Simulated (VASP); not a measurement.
# Al4N5 in VASP: single point with PBE+D3(BJ)

Aim: the single point of Al4N5 with PBE+D3(BJ).

Program: VASP 6.6.1. These are calculated values, not measurements. Logs are shortened: lines on timing, memory, paths and dates and some standing lists are left out, and cuts for length are marked.

## Step 1: The cell of the first run

The cell holds a slab with vacuum, 18 atoms: a = 6.218 Å, b = 4.978 Å, c = 22.061 Å, α = 90.00°, β = 90.00°, γ = 90.00°.

## Step 2: Single point, PBE+D3(BJ)

File INCAR:

```
SYSTEM = Al4N5
ALGO = Normal
DIPOL = 0.5 0.5 0.289
EDIFF = 1E-6
ENCUT = 520
GGA = PE
IDIPOL = 3
ISIF = 2
ISMEAR = 0
IVDW = 12
LASPH = .TRUE.
LCHARG = .FALSE.
LDIPOL = .TRUE.
LREAL = Auto
LWAVE = .FALSE.
NBANDS = 52
NELM = 60
PREC = Accurate
SIGMA = 0.05
```

File KPOINTS:

```
k-points
0
G
  5 6 1
  0 0 0
```

File POSCAR:

```
Al4N5
1.0
    6.2178777932      0.0000000000      0.0000000000
    0.0000000000      4.9778062151      0.0000000000
    0.0000000000      0.0000000000     22.0612415661
Al N
8 10
Direct
    0.0000000000      0.9984444684      0.1813134582
    0.5000000000      0.9984444684      0.1813134582
    0.2500000000      0.4984444684      0.2219944576
    0.7500000000      0.4984444684      0.2219944576
    0.2500000000      0.9927115344      0.3083994001
    0.7500000000      0.9927115344      0.3083994001
    0.0000000000      0.4640676885      0.3340308200
    0.5000000000      0.4640676885      0.3340308200
    0.0000000000      0.6165555316      0.1813134582
    0.5000000000      0.6165555316      0.1813134582
    0.2500000000      0.1165555316      0.2219944576
    0.7500000000      0.1165555316      0.2219944576
    0.2500000000      0.6144481599      0.3071137031
    0.7500000000      0.6144481599      0.3071137031
    0.0000000000      0.1109285761      0.3427387141
    0.5000000000      0.1109285761      0.3427387141
    0.1250000000      0.1109285761      0.4741909713
    0.1250000000      0.1109285761      0.5240521723
```

Potentials or basis: VASP PAW PBE potentials, release 64 (Al, N).

The run is started by

```
$ cat potpaw_PBE.64/Al/POTCAR potpaw_PBE.64/N/POTCAR > POTCAR
$ mpirun -np 1 vasp_std > vasp.out
```

OUTCAR:

```text
SYSTEM = Al4N5
   EDIFF = 1E-6
   ENCUT = 520
   GGA = PE
   ISIF = 2
   ISMEAR = 0
   IVDW = 12
   LASPH = .TRUE.
   LREAL = Auto
   NELM = 60
   PREC = Accurate
 IVDW          = 12

 ion  position               nearest neighbor table
   1  0.000  0.998  0.181-  11 1.89  12 1.89   9 1.90   4 3.07   3 3.07   3 3.07   4 3.07   2 3.11
                             2 3.11   5 3.21   6 3.21
   2  0.500  0.998  0.181-  11 1.89  12 1.89  10 1.90   4 3.07   3 3.07   3 3.07   4 3.07   1 3.11
                             1 3.11   5 3.21   6 3.21
   3  0.250  0.498  0.222-   9 1.89  10 1.89  11 1.90  13 1.96   7 2.92   8 2.92   1 3.07   2 3.07
                             1 3.07   2 3.07   4 3.11   4 3.11   5 3.11   5 3.16
   4  0.750  0.498  0.222-   9 1.89  10 1.89  12 1.90  14 1.96   7 2.92   8 2.92   1 3.07   2 3.07
                             1 3.07   2 3.07   3 3.11   3 3.11   6 3.11   6 3.16
   5  0.250  0.993  0.308-  15 1.83  16 1.83  13 1.88  11 2.00   7 2.87   8 2.87   7 3.11   8 3.11
                             6 3.11   6 3.11   3 3.11   3 3.16   2 3.21   1 3.21
   6  0.750  0.993  0.308-  15 1.83  16 1.83  14 1.88  12 2.00   7 2.87   8 2.87   7 3.11   8 3.11
                             5 3.11   5 3.11   4 3.11   4 3.16   2 3.21   1 3.21
   7  0.000  0.464  0.334-  15 1.77  14 1.82  13 1.82   6 2.87   5 2.87   4 2.92   3 2.92   6 3.11
                             5 3.11   8 3.11   8 3.11
   8  0.500  0.464  0.334-  16 1.77  14 1.82  13 1.82   6 2.87   5 2.87   4 2.92   3 2.92   6 3.11
                             5 3.11   7 3.11   7 3.11
   9  0.000  0.617  0.181-   3 1.89   4 1.89   1 1.90
  10  0.500  0.617  0.181-   3 1.89   4 1.89   2 1.90
  11  0.250  0.117  0.222-   1 1.89   2 1.89   3 1.90   5 2.00
  12  0.750  0.117  0.222-   1 1.89   2 1.89   4 1.90   6 2.00
  13  0.250  0.614  0.307-   7 1.82   8 1.82   5 1.88   3 1.96
  14  0.750  0.614  0.307-   7 1.82   8 1.82   6 1.88   4 1.96
  15  0.000  0.111  0.343-   7 1.77   6 1.83   5 1.83
  16  0.500  0.111  0.343-   8 1.77   6 1.83   5 1.83
  17  0.125  0.111  0.474-  18 1.10
  18  0.125  0.111  0.524-  17 1.10

  LATTYP: Found a simple orthorhombic cell.
 ALAT       =     4.9778062151
 B/A-ratio  =     1.2491200992
 C/A-ratio  =     4.4319205314

  Lattice vectors:

 A1 = (   0.0000000000,  -4.9778062151,   0.0000000000)
 A2 = (   6.2178777932,   0.0000000000,   0.0000000000)
 A3 = (   0.0000000000,   0.0000000000,  22.0612415661)

Analysis of symmetry for initial positions (statically):
=====================================================================
 Subroutine PRICEL returns:
 Original cell was already a primitive cell.

 Routine SETGRP: Setting up the symmetry group for a
 simple orthorhombic supercell.

 Subroutine GETGRP returns: Found  1 space group operations
 (whereof  1 operations were pure point group operations)
 out of a pool of  8 trial point group operations.

The static configuration has the point symmetry C_1 .

Analysis of symmetry for dynamics (positions and initial velocities):
=====================================================================
 Subroutine PRICEL returns:
 Original cell was already a primitive cell.

 Routine SETGRP: Setting up the symmetry group for a
 simple orthorhombic supercell.

 Subroutine GETGRP returns: Found  1 space group operations
 (whereof  1 operations were pure point group operations)
 out of a pool of  8 trial point group operations.

The dynamic configuration has the point symmetry C_1 .

 Subroutine INISYM returns: Found  1 space group operations
 (whereof  1 operations are pure point group operations),
 and found     1 'primitive' translations

----------------------------------------------------------------------------------------

                                     Primitive cell

  volume of cell :     682.8261

  direct lattice vectors                    reciprocal lattice vectors
     6.217877793  0.000000000  0.000000000     0.160826577  0.000000000  0.000000000
     0.000000000  4.977806215  0.000000000     0.000000000  0.200891709  0.000000000
     0.000000000  0.000000000 22.061241566     0.000000000  0.000000000  0.045328365

  length of vectors
     6.217877793  4.977806215 22.061241566     0.160826577  0.200891709  0.045328365

  position of ions in fractional coordinates (direct lattice)
     0.000000000  0.998444468  0.181313458
     0.500000000  0.998444468  0.181313458
     0.250000000  0.498444468  0.221994458
     0.750000000  0.498444468  0.221994458
     0.250000000  0.992711534  0.308399400
     0.750000000  0.992711534  0.308399400
[... 10 lines left out ...]
     0.125000000  0.110928576  0.474190971
     0.125000000  0.110928576  0.524052172

  ion indices of the primitive-cell ions
   primitive index   ion index
                 1           1
                 2           2
                 3           3
                 4           4
                 5           5
                 6           6
[... 10 lines left out ...]
                17          17
                18          18

----------------------------------------------------------------------------------------

 KPOINTS: k-points

Automatic generation of k-mesh.
 Grid dimensions read from file:
 generate k-points for:    5    6    1

 Generating k-lattice:

  Cartesian coordinates                     Fractional coordinates (reciprocal lattice)
     0.032165315  0.000000000  0.000000000     0.200000000  0.000000000  0.000000000
     0.000000000  0.033481952  0.000000000     0.000000000  0.166666667  0.000000000
     0.000000000  0.000000000  0.045328365     0.000000000  0.000000000  1.000000000

  Length of vectors
     0.032165315  0.033481952  0.045328365

  Shift w.r.t. Gamma in fractional coordinates (k-lattice)
     0.000000000  0.000000000  0.000000000

 Subroutine IBZKPT returns following result:
 ===========================================

 Found     16 irreducible k-points:

 Following reciprocal coordinates:
            Coordinates               Weight
  0.000000  0.000000  0.000000      1.000000
  0.200000  0.000000  0.000000      2.000000
  0.400000  0.000000  0.000000      2.000000
  0.000000  0.166667  0.000000      2.000000
  0.200000  0.166667  0.000000      2.000000
 -0.200000  0.166667  0.000000      2.000000
[... 8 lines left out ...]
  0.200000  0.500000  0.000000      2.000000
  0.400000  0.500000  0.000000      2.000000
   k-points           NKPTS =     16   k-points in BZ     NKDIM =     16   number of bands    NBANDS=     52
   number of dos      NEDOS =    301   number of ions     NIONS =     18
   total plane-waves  NPLWV = 322560
   dimension x,y,z NGX =    48 NGY =   40 NGZ =  168
   dimension x,y,z NGXF=    96 NGYF=   80 NGZF=  336
   ions per type =               8  10
   NGX,Y,Z   is equivalent  to a cutoff of  12.83, 13.36, 12.66 a.u.
   NGXF,Y,Z  is equivalent  to a cutoff of  25.67, 26.72, 25.32 a.u.
 SYSTEM =  Al4N5
   PREC   = accura    normal or accurate (medium, high low for compatibility)
   ISTART =      0    job   : 0-new  1-cont  2-samecut
   ICHARG =      2    charge: 1-file 2-atom 10-const
   ISPIN  =      1    spin polarized calculation?
   LNONCOLLINEAR =      F non collinear calculations
   LSORBIT =      F    spin-orbit coupling
   LASPH  =      T    aspherical Exc in radial PAW
   ENCUT  =  520.0 eV  38.22 Ry    6.18 a.u.  11.56  9.26 41.02*2*pi/ulx,y,z
   NELM   =     60;   NELMIN=  2; NELMDL= -5     # of ELM steps
   EDIFF  = 0.1E-05   stopping-criterion for ELM
   LREAL  =      T    real-space projection
   EDIFFG = 0.1E-04   stopping-criterion for IOM
   NSW    =      0    number of steps for IOM
   IBRION =     -1    ionic relax: 0-MD 1-quasi-New 2-CG
   NFREE  =      0    steps in history (QN), initial steepest desc. (CG)
   ISIF   =      2    stress and relaxation
   ISYM   =      2    0-nonsym 1-usesym 2-fastsym
   POTIM  = 0.5000    time-step for ionic-motion
   TEBEG  =    0.0;   TEEND  =   0.0 temperature during run
   PSTRESS=    0.0 pullay stress
   NELECT =      74.0000    total number of electrons
   NUPDOWN=      -1.0000    fix difference up-down
   EMIN   =  10.00;   EMAX   =-10.00  energy-range for DOS
   EFERMI =   0.00;   METHOD = LEGACY
   ISMEAR =     0;   SIGMA  =   0.05  broadening in eV -4-tet -1-fermi 0-gaus
   EFERMI_NEDOS =   21; number of points for ismear=-14 and -15
   IALGO  =     38    algorithm
   IMIX   =      4    mixing-type and parameters
     AMIX     =   0.40;   BMIX     =  1.00
     AMIX_MAG =   1.60;   BMIX_MAG =  1.00
  volume/ion in A,a.u.               =      37.93       256.00
  Fermi-wavevector in a.u.,A,eV,Ry     =   0.780516  1.474962  8.288749  0.609206
  Thomas-Fermi vector in A             =   1.883844
   LORBIT       =      0    0 simple, 1 ext, 2 COOP (PROOUT), +10 PAW based schemes
   GGA     = PE    functional components
   LHFCALC =     F    Hartree Fock is set to
   AEXX    =    0.0000 exact exchange contribution
   IVDW    =    12    specifies the selected vdW correction
   LEPSILON=     F    determine dielectric tensor
   LRPA    =     F    only Hartree local field effects (RPA)
 non-spin polarized calculation
 Gauss-broadening in eV      SIGMA  =   0.05
  energy-cutoff  :      520.00
  volume of cell :      682.83
 maximum number of plane-waves:     18410
 NGX is ok and might be reduce to    48

 dipolmoment           0.000000      0.000000     -0.011469 electrons x Angstroem

 number of electron      73.9999994 magnetization

 dipolmoment           0.000000      0.000000      0.069658 electrons x Angstroem

 Free energy of the ion-electron system (eV)
  ---------------------------------------------------
  ext. energy  EPLUGINS =         0.00000000
  ---------------------------------------------------
  free energy    TOTEN  =      -126.55957734 eV

  energy without entropy =     -126.55957734  energy(sigma->0) =     -126.55957734

 E-fermi :  -1.7134     XC(G=0):  -3.9016

 val. band max:       -1.9817963134   @ k =   0.0000   0.5000   0.0000
 cond. band min:      -0.5426062650   @ k =   0.0000   0.0000   0.0000
 fundamental gap:      1.4391900484
 Fermi energy:        -1.7133907322

 k-point     1 :       0.0000    0.0000    0.0000
  band No.  band energies     occupation
      1     -25.0736      2.00000
      2     -17.3054      2.00000
      3     -16.1383      2.00000
      4     -16.1251      2.00000
      5     -15.2653      2.00000
      6     -14.8609      2.00000
[... 41 lines left out ...]
     48       3.6118      0.00000
     49       3.6520      0.00000

 k-point     2 :       0.2000    0.0000    0.0000
  band No.  band energies     occupation
      1     -25.0736      2.00000
      2     -17.2207      2.00000
      3     -16.2851      2.00000
      4     -16.0699      2.00000
      5     -15.3716      2.00000
      6     -14.8159      2.00000
[... 41 lines left out ...]
     48       3.6099      0.00000
     49       3.7678      0.00000

 k-point     3 :       0.4000    0.0000    0.0000
  band No.  band energies     occupation
      1     -25.0736      2.00000
      2     -16.9807      2.00000
      3     -16.6332      2.00000
      4     -15.8800      2.00000
      5     -15.6172      2.00000
      6     -14.7021      2.00000
[... 665 lines left out ...]
     48       4.1083      0.00000
     49       4.2231      0.00000

 k-point    16 :       0.4000    0.5000    0.0000
  band No.  band energies     occupation
      1     -25.0728      2.00000
      2     -16.5245      2.00000
      3     -16.2663      2.00000
      4     -16.0690      2.00000
      5     -15.7916      2.00000
      6     -14.9012      2.00000
[... 41 lines left out ...]
     48       4.4333      0.00000
     49       4.6099      0.00000
 [bands above 49 left out]

------------------------ aborting loop because EDIFF is reached ----------------------------------------

 vacuum level on the upper side and lower side of the slab       (xc-potential included)         0.074        -0.326

 Edisp (eV)   -2.82539

 E8    (eV) :    -1.1411

  FORCE on cell =-STRESS in cart. coord.  units (eV):
  Direction    XX          YY          ZZ          XY          YZ          ZX
  --------------------------------------------------------------------------------------
  -------------------------------------------------------------------------------------
  Total       5.49300    -3.90093    -2.17392    -0.01620     1.59746     0.26322
  in kB      12.88872    -9.15310    -5.10088    -0.03800     3.74827     0.61762
  external pressure =       -0.46 kB  Pullay stress =        0.00 kB

 VOLUME and BASIS-vectors are now :
 -----------------------------------------------------------------------------
  energy-cutoff  :      520.00
  volume of cell :      682.83
      direct lattice vectors                 reciprocal lattice vectors
     6.217877793  0.000000000  0.000000000     0.160826577  0.000000000  0.000000000
     0.000000000  4.977806215  0.000000000     0.000000000  0.200891709  0.000000000
     0.000000000  0.000000000 22.061241566     0.000000000  0.000000000  0.045328365

 POSITION                                       TOTAL-FORCE (eV/Angst)
 -----------------------------------------------------------------------------------
      0.00000      4.97006      4.00000        -0.003368     -1.584696      2.236624
      3.10894      4.97006      4.00000         0.002930     -1.586808      2.220284
      1.55447      2.48116      4.89747        -0.002607      0.802123     -1.864803
      4.66341      2.48116      4.89747         0.003052      0.800392     -1.860974
      1.55447      4.94153      6.80367        -0.049808     -0.004073     -0.020428
      4.66341      4.94153      6.80367         0.055129      0.000536     -0.030607
[... 10 lines left out ...]
      0.77723      0.55218     10.46124         0.155632      0.020775     -2.012201
      0.77723      0.55218     11.56124        -0.051929     -0.015667      2.266115
 -----------------------------------------------------------------------------------
    total drift:                                0.000130     -0.013236     -0.007395

  FREE ENERGIE OF THE ION-ELECTRON SYSTEM (eV)
  ---------------------------------------------------
  free  energy   TOTEN  =      -129.3849690242 eV

  energy  without entropy=     -129.3849690242  energy(sigma->0) =     -129.38496902

 vacuum level on the upper side and lower side of the slab         3.250         2.839
```

It took 25 min on 1 thread of Intel Xeon 8259CL, shared host; peak memory 0.84 GiB.

Results:

```yaml
Free_energy: -129.3850 eV
Largest_force: 2.741 eV/Å
Band_gap_on_the_k_mesh: 1.44 eV (least direct gap 1.45 eV)
Dispersion_energy_per_atom: -0.157 eV
```

Forces on the atoms (eV/Å):
```
Al  -0.003 -1.585  2.237
Al   0.003 -1.587  2.220
Al  -0.003  0.802 -1.865
Al   0.003  0.800 -1.861
Al  -0.050 -0.004 -0.020
Al   0.055  0.001 -0.031
Al  -0.007 -0.046 -0.059
Al   0.002  0.004 -0.028
N    0.001  0.684  0.648
N   -0.002  0.683  0.652
N    0.008  0.095 -1.002
N   -0.014  0.094 -1.019
N    0.009  0.032  0.025
N   -0.014  0.034  0.018
N   -0.093 -0.004 -0.210
N    0.001 -0.007  0.040
N    0.156  0.021 -2.012
N   -0.052 -0.016  2.266
```

Caveat: the standard files for N, O and F lose accuracy on very short bonds.
